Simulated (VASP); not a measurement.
Wanted: the native input for a VASP 6.6.1 run.

| Quantity | Value |
| --- | --- |
| Task | single point |
| Functional | PBE |
| Potentials or basis | VASP PAW PBE potentials, release 64 (Eu) |
| Cutoff | 600 eV |
| k mesh | 6 × 6 × 6 |
| Occupations | gaussian, width 0.05 eV |
| Spin | collinear spin, ferromagnetic start |
| Starting moments | [7.86] μB |
| Dipole correction | no |
| Further INCAR settings | ALGO = Normal; EDIFF = 1e-06; NBANDS = 18 |

The structure of Eu lies in POSCAR:

```
Eu
1.0
   -2.1973162001      2.1973162001      2.1973162001
    2.1973162001     -2.1973162001      2.1973162001
    2.1973162001      2.1973162001     -2.1973162001
Eu
1
Direct
    0.0000000000      0.0000000000      0.0000000000
```

The input as run:

INCAR

```
ALGO = Normal
EDIFF = 1E-6
ENCUT = 600
GGA = PE
GGA_COMPAT = F
ISIF = 2
ISMEAR = 0
ISPIN = 2
LASPH = T
LCHARG = T
LELF = T
LMAXMIX = 6
LORBIT = 11
LREAL = F
LVHAR = T
LWAVE = F
MAGMOM = 7.86
NBANDS = 18
NELM = 200
PREC = Accurate
SIGMA = 0.05
```

KPOINTS

```
k-points
0
Gamma
  6 6 6
```

Potentials or basis: VASP PAW PBE potentials, release 64 (Eu).

Command:

```bash
$ cat potpaw_PBE.64/Eu/POTCAR > POTCAR
$ mpirun -np 1 vasp_std > vasp.out
```

It gave:

* Pressure: -0.1 GPa
* Net moment: 7.49 μB per cell
* Site moments: Eu +6.73 μB
* Valence electrons inside the program's atomic spheres: Eu 14.74

Wall time 59 s on 1 thread of Intel(R) Xeon(R) Processor (Emerald Rapids), with other jobs on the host, peak memory 0.21 GiB.
